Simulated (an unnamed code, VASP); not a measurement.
**One calculation of Ti, two programs**

File INCAR:

```
  PREC = Accurate
  ENCUT = 520
  EDIFF = 1E-6
  ISMEAR = 1
  SIGMA = 0.1
  LREAL = Auto
  LASPH = T
  NELM = 100
  ALGO = Normal
  ISIF = 2
  LWAVE = F
  LCHARG = F
  GGA = PE
  NBANDS = 240
  LUSENCCL = F
```

The input KPOINTS:

```
Automatic mesh
0
Gamma
  3 3 3
```

File POSCAR:

```
Ti
1.0
    8.8180724686      0.0000000867      0.0000000000
   -4.4090363094      7.6366747268      0.0000000000
    0.0000000000      0.0000000000      9.2970418644
Ti
36
Direct
    0.1111111111      0.2222222222      0.1250000000
    0.2222222222      0.1111111111      0.3750000000
    0.1111111111      0.2222222222      0.6250000000
    0.2222222222      0.1111111111      0.8750000000
    0.1111111111      0.5555555556      0.1250000000
    0.2222222222      0.4444444444      0.3750000000
    0.1111111111      0.5555555556      0.6250000000
    0.2222222222      0.4444444444      0.8750000000
    0.1111111111      0.8888888889      0.1250000000
    0.2222222222      0.7777777778      0.3750000000
    0.1111111111      0.8888888889      0.6250000000
    0.2222222222      0.7777777778      0.8750000000
    0.4444444444      0.2222222222      0.1250000000
    0.5555555556      0.1111111111      0.3750000000
    0.4444444444      0.2222222222      0.6250000000
    0.5555555556      0.1111111111      0.8750000000
    0.4444444444      0.5555555556      0.1250000000
    0.5555555556      0.4444444444      0.3750000000
    0.4444444444      0.5555555556      0.6250000000
    0.5555555556      0.4444444444      0.8750000000
    0.4444444444      0.8888888889      0.1250000000
    0.5555555556      0.7777777778      0.3750000000
    0.4444444444      0.8888888889      0.6250000000
    0.5555555556      0.7777777778      0.8750000000
    0.7777777778      0.2222222222      0.1250000000
    0.8888888889      0.1111111111      0.3750000000
    0.7777777778      0.2222222222      0.6250000000
    0.8888888889      0.1111111111      0.8750000000
    0.7777777778      0.5555555556      0.1250000000
    0.8888888889      0.4444444444      0.3750000000
    0.7777777778      0.5555555556      0.6250000000
    0.8888888889      0.4444444444      0.8750000000
    0.7777777778      0.8888888889      0.1250000000
    0.8888888889      0.7777777778      0.3750000000
    0.7777777778      0.8888888889      0.6250000000
    0.8888888889      0.7777777778      0.8750000000
```

Input for the unnamed code:

```yaml
crystal:
  lattice:
    - [8.8180724686, 8.67e-08, 0.0]
    - [-4.4090363094, 7.6366747268, 0.0]
    - [0.0, 0.0, 9.2970418644]
  atoms:
    - { symbol: Ti, position: [0.1111111111, 0.2222222222, 0.125] }
    - { symbol: Ti, position: [0.2222222222, 0.1111111111, 0.375] }
    - { symbol: Ti, position: [0.1111111111, 0.2222222222, 0.625] }
    - { symbol: Ti, position: [0.2222222222, 0.1111111111, 0.875] }
    - { symbol: Ti, position: [0.1111111111, 0.5555555556, 0.125] }
    - { symbol: Ti, position: [0.2222222222, 0.4444444444, 0.375] }
    - { symbol: Ti, position: [0.1111111111, 0.5555555556, 0.625] }
    - { symbol: Ti, position: [0.2222222222, 0.4444444444, 0.875] }
    - { symbol: Ti, position: [0.1111111111, 0.8888888889, 0.125] }
    - { symbol: Ti, position: [0.2222222222, 0.7777777778, 0.375] }
    - { symbol: Ti, position: [0.1111111111, 0.8888888889, 0.625] }
    - { symbol: Ti, position: [0.2222222222, 0.7777777778, 0.875] }
    - { symbol: Ti, position: [0.4444444444, 0.2222222222, 0.125] }
    - { symbol: Ti, position: [0.5555555556, 0.1111111111, 0.375] }
    - { symbol: Ti, position: [0.4444444444, 0.2222222222, 0.625] }
    - { symbol: Ti, position: [0.5555555556, 0.1111111111, 0.875] }
    - { symbol: Ti, position: [0.4444444444, 0.5555555556, 0.125] }
    - { symbol: Ti, position: [0.5555555556, 0.4444444444, 0.375] }
    - { symbol: Ti, position: [0.4444444444, 0.5555555556, 0.625] }
    - { symbol: Ti, position: [0.5555555556, 0.4444444444, 0.875] }
    - { symbol: Ti, position: [0.4444444444, 0.8888888889, 0.125] }
    - { symbol: Ti, position: [0.5555555556, 0.7777777778, 0.375] }
    - { symbol: Ti, position: [0.4444444444, 0.8888888889, 0.625] }
    - { symbol: Ti, position: [0.5555555556, 0.7777777778, 0.875] }
    - { symbol: Ti, position: [0.7777777778, 0.2222222222, 0.125] }
    - { symbol: Ti, position: [0.8888888889, 0.1111111111, 0.375] }
    - { symbol: Ti, position: [0.7777777778, 0.2222222222, 0.625] }
    - { symbol: Ti, position: [0.8888888889, 0.1111111111, 0.875] }
    - { symbol: Ti, position: [0.7777777778, 0.5555555556, 0.125] }
    - { symbol: Ti, position: [0.8888888889, 0.4444444444, 0.375] }
    - { symbol: Ti, position: [0.7777777778, 0.5555555556, 0.625] }
    - { symbol: Ti, position: [0.8888888889, 0.4444444444, 0.875] }
    - { symbol: Ti, position: [0.7777777778, 0.8888888889, 0.125] }
    - { symbol: Ti, position: [0.8888888889, 0.7777777778, 0.375] }
    - { symbol: Ti, position: [0.7777777778, 0.8888888889, 0.625] }
    - { symbol: Ti, position: [0.8888888889, 0.7777777778, 0.875] }
basis:
  ecutwfc: 420
  xc_grid: 2
hamiltonian:
  xc: pbe
  pseudopotentials: { kind: paw, paw: { folder: soft_1 } }
kpoints:
  mp_grid: { grid: [3, 3, 3] }
scf:
  occupations: { method: methfessel_paxton, width: 0.1 }
  max_iter: 120
output:
  forces: true
  stress: true
```

Alike in both runs: task single point; functional PBE; k mesh 3 × 3 × 3; occupations methfessel-paxton of order 1, width 0.1 eV; no spin polarisation.

|  | VASP | unnamed code |
| --- | --- | --- |
| version | VASP 6.6.1 | unnamed code |
| potentials or method | VASP PAW PBE potentials, release 64 (Ti_sv) | plane-wave PAW DFT |
| plane-wave cutoff (eV) | 520 | 420 |
| valence electrons in the cell | 432 | 432 |

```csv
,VASP,unnamed code,unnamed code less VASP
pressure (GPa),-0.3,-0.1,+0.29
"traceless stress, the component that is largest in VASP (GPa)",-0.13,-0.12,+0.015
```

With one functional, cell and mesh, what is left measures potentials, basis and numerics.

How long it took:

|  | unnamed code | VASP |
| --- | --- | --- |
| wall time | 3.1 s | not given |
| run on | 2 threads | 1 MPI rank |
| processor | AMD EPYC 7R13 (Zen 3) | AMD EPYC 7R13 (Zen 3) |
| GPUs | 1 NVIDIA H100 GPU | 1 NVIDIA H100 GPU |
| launch command | not recorded | `mpirun -np 1 vasp_std > vasp.out` |

Each run was timed once on a shared host, so it is rough. A run may also have computed things that aren't shown. The unnamed code was a development build. These times show the scale of the cost.
